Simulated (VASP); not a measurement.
A run of VASP 6.6.1:

INCAR

```
PREC     = Accurate       # precision mode
ENCUT    = 600            # plane-wave cutoff, eV
EDIFF    = 1E-6           # SCF threshold, eV
ISMEAR   = 0              # smearing method
SIGMA    = 0.15           # smearing width, eV
LREAL    = F              # projectors in reciprocal space
LASPH    = T              # aspherical terms in the spheres
NELM     = 100            # most SCF steps
ALGO     = Normal         # electronic algorithm
ISIF     = 3              # what is computed and relaxed
LWAVE    = F              # write WAVECAR
LCHARG   = F              # write CHGCAR
GGA      = PS             # functional
IBRION   = 2              # ionic algorithm
NSW      = 100            # ionic steps
EDIFFG   = -0.005         # ionic threshold
```

Contents of KPOINTS:

```
regular mesh
0
Gamma
  5 5 5
```

The input POSCAR:

```
YPt2
1.0
    0.0000000000      3.7950000000      3.7950000000
    3.7950000000      0.0000000000      3.7950000000
    3.7950000000      3.7950000000      0.0000000000
Y Pt
2 4
Direct
    0.0000000000      0.0000000000      0.0000000000
    0.2500000000      0.2500000000      0.2500000000
    0.6250000000      0.6250000000      0.6250000000
    0.1250000000      0.6250000000      0.6250000000
    0.6250000000      0.6250000000      0.1250000000
    0.6250000000      0.1250000000      0.6250000000
```

Potentials or basis: VASP PAW PBE potentials, release 64 (Y_sv, Pt).

The run is started by

```sh
$ cat potpaw_PBE.64/Y_sv/POTCAR potpaw_PBE.64/Pt/POTCAR > POTCAR
$ mpirun -np 1 vasp_std > vasp.out
```

Hardware: 1 thread of Intel(R) Xeon(R) Platinum 8488C (Sapphire Rapids), on a shared host.

Q: How long does it take, and how much memory?

A: Wall time 2.7 min on 1 thread of Intel(R) Xeon(R) Platinum 8488C (Sapphire Rapids), with other jobs on the host, peak memory 0.35 GiB. Counts: scf iterations 28, k points 10, ion steps 3.
